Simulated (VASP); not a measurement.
# Cr (I4/mmm) in VASP: a series of runs

The runs below take Cr through single point, with PBE.

Program: VASP 6.6.1. These are calculated values, not measurements. Logs are shortened: lines on timing, memory, paths and dates and some standing lists are left out, and cuts for length are marked.

## 1. The cell of the first run

Symmetry: I4/mmm, No. 139, tetragonal system. Conventional cell: a = 3.115 Å, b = 3.115 Å, c = 2.999 Å, α = 90.00°, β = 90.00°, γ = 90.00°. Within 3.5 Å of Cr (site symmetry 4/mmm) lie 14 Cr at 2.66 to 3.11 Å.

## 2. Single point, PBE (strain +0.080 along x and y, +0.040 along z)

File INCAR:

```
PREC = Accurate ; ENCUT = 520
EDIFF = 1E-7 ; ISMEAR = 0
SIGMA = 0.15 ; LREAL = F
LASPH = T ; NELM = 60
ALGO = Fast ; ISIF = 2
LWAVE = F ; LCHARG = F
GGA = PE ; NBANDS = 12
```

File KPOINTS:

```
Automatic mesh
0
Gamma
  24 24 24
```

File POSCAR:

```
Cr
1.0
   -1.5573060000      1.5573060000      1.4996280000
    1.5573060000     -1.5573060000      1.4996280000
    1.5573060000      1.5573060000     -1.4996280000
Cr
1
Direct
    0.0000000000      0.0000000000      0.0000000000
```

Potentials or basis: VASP PAW PBE potentials, release 64 (Cr_pv).

Command:

```bash
cat potpaw_PBE.64/Cr_pv/POTCAR > POTCAR
mpirun -np 1 vasp_std > vasp.out
```

OUTCAR:

```text
PREC = Accurate
   ENCUT = 520
   EDIFF = 1E-7
   ISMEAR = 0
   LREAL = F
   LASPH = T
   NELM = 60
   ISIF = 2
   GGA = PE

 ion  position               nearest neighbor table
   1  0.000  0.000  0.000-

  LATTYP: Found a body centered tetragonal cell.
 ALAT       =     3.1146120000
 C/A-ratio  =     0.9629629630

  Lattice vectors:

 A1 = (  -1.5573060000,   1.5573060000,   1.4996280000)
 A2 = (   1.5573060000,  -1.5573060000,   1.4996280000)
 A3 = (   1.5573060000,   1.5573060000,  -1.4996280000)

Analysis of symmetry for initial positions (statically):
=====================================================================
 Subroutine PRICEL returns:
 Original cell was already a primitive cell.

 Routine SETGRP: Setting up the symmetry group for a
 body centered tetragonal supercell.

 Subroutine GETGRP returns: Found 16 space group operations
 (whereof 16 operations were pure point group operations)
 out of a pool of 16 trial point group operations.

The static configuration has the point symmetry D_4h.

Analysis of symmetry for dynamics (positions and initial velocities):
=====================================================================
 Subroutine PRICEL returns:
 Original cell was already a primitive cell.

 Routine SETGRP: Setting up the symmetry group for a
 body centered tetragonal supercell.

 Subroutine GETGRP returns: Found 16 space group operations
 (whereof 16 operations were pure point group operations)
 out of a pool of 16 trial point group operations.

The dynamic configuration has the point symmetry D_4h.

 Subroutine INISYM returns: Found 16 space group operations
 (whereof 16 operations are pure point group operations),
 and found     1 'primitive' translations

----------------------------------------------------------------------------------------

                                     Primitive cell

  volume of cell :      14.5476

  direct lattice vectors                    reciprocal lattice vectors
    -1.557306000  1.557306000  1.499628000     0.000000000  0.321067279  0.333416021
     1.557306000 -1.557306000  1.499628000     0.321067279  0.000000000  0.333416021
     1.557306000  1.557306000 -1.499628000     0.321067279  0.321067279  0.000000000

  length of vectors
     2.664448929  2.664448929  2.664448929     0.462871948  0.462871948  0.454057700

  position of ions in fractional coordinates (direct lattice)
     0.000000000  0.000000000  0.000000000

  ion indices of the primitive-cell ions
   primitive index   ion index
                 1           1

----------------------------------------------------------------------------------------

 KPOINTS: Automatic mesh

Automatic generation of k-mesh.
 Grid dimensions read from file:
 generate k-points for:   24   24   24

 Generating k-lattice:

  Cartesian coordinates                     Fractional coordinates (reciprocal lattice)
     0.000000000  0.013377803  0.013892334     0.041666667  0.000000000  0.000000000
     0.013377803  0.000000000  0.013892334     0.000000000  0.041666667  0.000000000
     0.013377803  0.013377803  0.000000000     0.000000000  0.000000000  0.041666667

  Length of vectors
     0.019286331  0.019286331  0.018919071

  Shift w.r.t. Gamma in fractional coordinates (k-lattice)
     0.000000000  0.000000000  0.000000000

 Subroutine IBZKPT returns following result:
 ===========================================

 Found   1063 irreducible k-points:

 Following reciprocal coordinates:
            Coordinates               Weight
  0.000000  0.000000  0.000000      1.000000
  0.041667  0.000000 -0.000000      8.000000
  0.083333  0.000000 -0.000000      8.000000
  0.125000  0.000000 -0.000000      8.000000
  0.166667  0.000000 -0.000000      8.000000
  0.208333  0.000000  0.000000      8.000000
[... 16 lines left out ...]
  0.416667  0.041667 -0.000000     16.000000
  0.458333  0.041667 -0.000000     16.000000
 [... further k-points ...]
   k-points           NKPTS =   1063   k-points in BZ     NKDIM =   1063   number of bands    NBANDS=     12
   number of dos      NEDOS =    301   number of ions     NIONS =      1
   total plane-waves  NPLWV =   8000
   dimension x,y,z NGX =    20 NGY =   20 NGZ =   20
   dimension x,y,z NGXF=    40 NGYF=   40 NGZF=   40
   ions per type =               1
   NGX,Y,Z   is equivalent  to a cutoff of  12.48, 12.48, 12.48 a.u.
   NGXF,Y,Z  is equivalent  to a cutoff of  24.96, 24.96, 24.96 a.u.
 SYSTEM =  unknown system
   PREC   = accura    normal or accurate (medium, high low for compatibility)
   ISTART =      0    job   : 0-new  1-cont  2-samecut
   ICHARG =      2    charge: 1-file 2-atom 10-const
   ISPIN  =      1    spin polarized calculation?
   LNONCOLLINEAR =      F non collinear calculations
   LSORBIT =      F    spin-orbit coupling
   LASPH  =      T    aspherical Exc in radial PAW
   ENCUT  =  520.0 eV  38.22 Ry    6.18 a.u.   4.95  4.95  4.95*2*pi/ulx,y,z
   NELM   =     60;   NELMIN=  2; NELMDL= -5     # of ELM steps
   EDIFF  = 0.1E-06   stopping-criterion for ELM
   LREAL  =      F    real-space projection
   EDIFFG = 0.1E-05   stopping-criterion for IOM
   NSW    =      0    number of steps for IOM
   IBRION =     -1    ionic relax: 0-MD 1-quasi-New 2-CG
   NFREE  =      0    steps in history (QN), initial steepest desc. (CG)
   ISIF   =      2    stress and relaxation
   ISYM   =      2    0-nonsym 1-usesym 2-fastsym
   POTIM  = 0.5000    time-step for ionic-motion
   TEBEG  =    0.0;   TEEND  =   0.0 temperature during run
   PSTRESS=    0.0 pullay stress
   NELECT =      12.0000    total number of electrons
   NUPDOWN=      -1.0000    fix difference up-down
   EMIN   =  10.00;   EMAX   =-10.00  energy-range for DOS
   EFERMI =   0.00;   METHOD = LEGACY
   ISMEAR =     0;   SIGMA  =   0.15  broadening in eV -4-tet -1-fermi 0-gaus
   EFERMI_NEDOS =   21; number of points for ismear=-14 and -15
   IALGO  =     68    algorithm
   IMIX   =      4    mixing-type and parameters
     AMIX     =   0.40;   BMIX     =  1.00
     AMIX_MAG =   1.60;   BMIX_MAG =  1.00
  volume/ion in A,a.u.               =      14.55        98.17
  Fermi-wavevector in a.u.,A,eV,Ry     =   1.535341  2.901373 32.072620  2.357271
  Thomas-Fermi vector in A             =   2.642143
   LORBIT       =      0    0 simple, 1 ext, 2 COOP (PROOUT), +10 PAW based schemes
   GGA     = PE    functional components
   LHFCALC =     F    Hartree Fock is set to
   AEXX    =    0.0000 exact exchange contribution
   IVDW    =     0    specifies the selected vdW correction
   LEPSILON=     F    determine dielectric tensor
   LRPA    =     F    only Hartree local field effects (RPA)
 non-spin polarized calculation
 RMM-DIIS sequential band-by-band and
 Gauss-broadening in eV      SIGMA  =   0.15
  energy-cutoff  :      520.00
  volume of cell :       14.55
 maximum number of plane-waves:       406
   NGX =  9   NGY =  9   NGZ =  9

 number of electron      12.0000000 magnetization

 Free energy of the ion-electron system (eV)
  ---------------------------------------------------
  ext. energy  EPLUGINS =         0.00000000
  ---------------------------------------------------
  free energy    TOTEN  =        -9.09217017 eV

  energy without entropy =       -9.08228110  energy(sigma->0) =       -9.08722564

 E-fermi :   7.9938     XC(G=0): -12.3874

 val. band max:        7.9908799181   @ k =  -0.2500   0.3333   0.1250
 cond. band min:       7.9947383650   @ k =  -0.2500   0.2917   0.2500
 fundamental gap:      0.0038584469
 Fermi energy:         7.9937652725

 k-point     1 :       0.0000    0.0000    0.0000
  band No.  band energies     occupation
      1     -34.9820      2.00000
      2     -34.9820      2.00000
      3     -34.9635      2.00000
      4       1.0395      2.00000
      5       7.1794      2.00000
      6       7.4166      2.00000
      7       7.4166      2.00000
      8       8.7247      0.00000
      9       8.9583      0.00000
     10      15.0211      0.00000
     11      28.2329      0.00000
     12      28.2329      0.00000

 k-point     2 :       0.0417    0.0000   -0.0000
  band No.  band energies     occupation
      1     -34.9863      2.00000
      2     -34.9845      2.00000
      3     -34.9668      2.00000
      4       1.1031      2.00000
      5       7.1859      2.00000
      6       7.4124      2.00000
      7       7.4261      2.00000
      8       8.7229      0.00000
      9       8.9406      0.00000
     10      15.0211      0.00000
     11      28.0986      0.00000
     12      28.2457      0.00000

 k-point     3 :       0.0833    0.0000   -0.0000
  band No.  band energies     occupation
      1     -35.0046      2.00000
      2     -34.9918      2.00000
      3     -34.9708      2.00000
      4       1.2920      2.00000
      5       7.1692      2.00000
      6       7.3962      2.00000
      7       7.4913      2.00000
      8       8.7148      0.00000
      9       8.8987      0.00000
     10      15.0210      0.00000
     11      27.5765      0.00000
     12      28.2806      0.00000
[... 286 lines left out ...]
 k-point    23 :       0.4167    0.0417   -0.0000
  band No.  band energies     occupation
      1     -35.3835      2.00000
      2     -35.1236      2.00000
      3     -34.9821      2.00000
      4       4.5993      2.00000
      5       6.1798      2.00000
      6       8.2132      0.03856
      7       8.8690      0.00000
      8       9.2157      0.00000
      9      10.0186      0.00000
     10      15.0085      0.00000
     11      16.2847      0.00000
     12      23.2623      0.00000

 k-point    24 :       0.4583    0.0417   -0.0000
  band No.  band energies     occupation
      1     -35.3970      2.00000
      2     -35.1287      2.00000
      3     -34.9821      2.00000
      4       4.6295      2.00000
      5       6.1452      2.00000
      6       8.4928      0.00000
      7       8.8771      0.00000
      8       9.2795      0.00000
      9      10.1726      0.00000
     10      14.9956      0.00000
     11      15.7014      0.00000
     12      23.1037      0.00000

 [... further k-points ...]

------------------------ aborting loop because EDIFF is reached ----------------------------------------

  FORCE on cell =-STRESS in cart. coord.  units (eV):
  Direction    XX          YY          ZZ          XY          YZ          ZX
  --------------------------------------------------------------------------------------
  -------------------------------------------------------------------------------------
  Total       -3.5009742     -3.5009742     -2.8214650      0.0000000     -0.0000000      0.0000000
  in kB     -385.5742665   -385.5742665   -310.7375994      0.0000000     -0.0000000      0.0000000
  external PRESSURE =    -360.6287108 kB  Pullay stress =       0.0000000 kB

 VOLUME and BASIS-vectors are now :
 -----------------------------------------------------------------------------
  energy-cutoff  :      520.00
  volume of cell :       14.55
      direct lattice vectors                 reciprocal lattice vectors
    -1.557306000  1.557306000  1.499628000     0.000000000  0.321067279  0.333416021
     1.557306000 -1.557306000  1.499628000     0.321067279  0.000000000  0.333416021
     1.557306000  1.557306000 -1.499628000     0.321067279  0.321067279  0.000000000

 POSITION                                       TOTAL-FORCE (eV/Angst)
 -----------------------------------------------------------------------------------
      0.00000      0.00000      0.00000         0.000000      0.000000      0.000000
 -----------------------------------------------------------------------------------
    total drift:                                0.000000     -0.000000      0.000000

  FREE ENERGIE OF THE ION-ELECTRON SYSTEM (eV)
  ---------------------------------------------------
  free  energy   TOTEN  =        -9.0921701721 eV

  energy  without entropy=       -9.0822811004  energy(sigma->0) =       -9.08722564
```

It took 80 s on 1 thread of Intel Xeon Platinum 8559C (Emerald Rapids), shared host; peak memory 0.28 GiB.

Results:

```yaml
Free_energy: -9.0922 eV
Pressure: -36.1 GPa
Band_gap_on_the_k_mesh: zero (band 6 reaches 9.73 eV, above the bottom of band 7 at 7.37 eV)
```

Stress tensor (GPa, compression positive):
```
-38.56   0.00   0.00
  0.00 -38.56   0.00
  0.00   0.00 -31.07
```

Levels at points of the mesh, in eV from the Fermi level:
| k point | band 4 | band 5 | band 6 | band 7 | band 8 | band 9 |
| --- | --- | --- | --- | --- | --- | --- |
| (0.00, 0.00, 0.00) | -6.95 | -0.81 | -0.58 | -0.58 | 0.73 | 0.96 |
| (0.50, 0.00, 0.00) | -3.40 | -1.86 | 0.84 | 0.84 | 1.17 | 2.03 |
| (0.50, 0.50, 0.00) | -3.40 | -1.58 | 0.56 | 0.66 | 1.00 | 2.01 |
| (0.50, 0.50, 0.50) | -3.12 | -3.04 | 1.74 | 1.74 | 1.79 | 7.02 |

Caveat: the cell differs from its parent crystal (strain +0.080 along x and y, +0.040 along z); the run has no spin polarisation.

## 3. Single point, PBE (strain -0.080 along x and y, -0.040 along z)

File INCAR:

```
SYSTEM = Cr
  ALGO = Fast
  EDIFF = 1E-6
  ENCUT = 520
  GGA = PE
  ISIF = 2
  ISMEAR = 0
  LASPH = .TRUE.
  LCHARG = .FALSE.
  LREAL = .FALSE.
  LWAVE = .FALSE.
  NBANDS = 12
  NELM = 60
  PREC = Accurate
  SIGMA = 0.15
```

File KPOINTS:

```
k-points
0
G
  24 24 24
  0 0 0
```

File POSCAR:

```
Cr
1.0
   -1.3265940000      1.3265940000      1.3842720000
    1.3265940000     -1.3265940000      1.3842720000
    1.3265940000      1.3265940000     -1.3842720000
Cr
1
Direct
    0.0000000000      0.0000000000      0.0000000000
```

Potentials or basis: VASP PAW PBE potentials, release 64 (Cr_pv).

Command:

```bash
cat potpaw_PBE.64/Cr_pv/POTCAR > POTCAR
mpirun -np 1 vasp_std > vasp.out
```

It took 50 s on 1 thread of Intel Xeon Platinum 8559C (Emerald Rapids), shared host; peak memory 0.22 GiB.

The run converged. Its results:

```
Free energy            : -9.2013 eV
Pressure               : 62.8 GPa
Band gap on the k mesh : zero (band 6 reaches 16.63 eV, above the bottom of band 7 at 12.67 eV)
```

Stress tensor (GPa, compression positive):
```
69.92  0.00  0.00
 0.00 69.92  0.00
 0.00  0.00 48.59
```

Levels at points of the mesh, in eV from the Fermi level:
```csv
k point,band 3,band 4,band 5,band 6,band 7,band 8,band 9,band 10
"(0.00, 0.00, 0.00)",-42.49,-8.45,-1.33,-1.33,-0.91,1.09,1.56,7.20
"(0.50, 0.00, 0.00)",-42.50,-5.37,-2.99,1.13,1.50,1.85,3.53,7.19
"(0.50, 0.50, 0.00)",-42.55,-5.47,-3.50,1.71,1.96,1.98,3.60,7.19
"(0.50, 0.50, 0.50)",-43.48,-5.62,-5.45,2.99,3.09,3.09,7.20,11.18
```

Caveat: the cell differs from its parent crystal (strain -0.080 along x and y, -0.040 along z); the run has no spin polarisation.
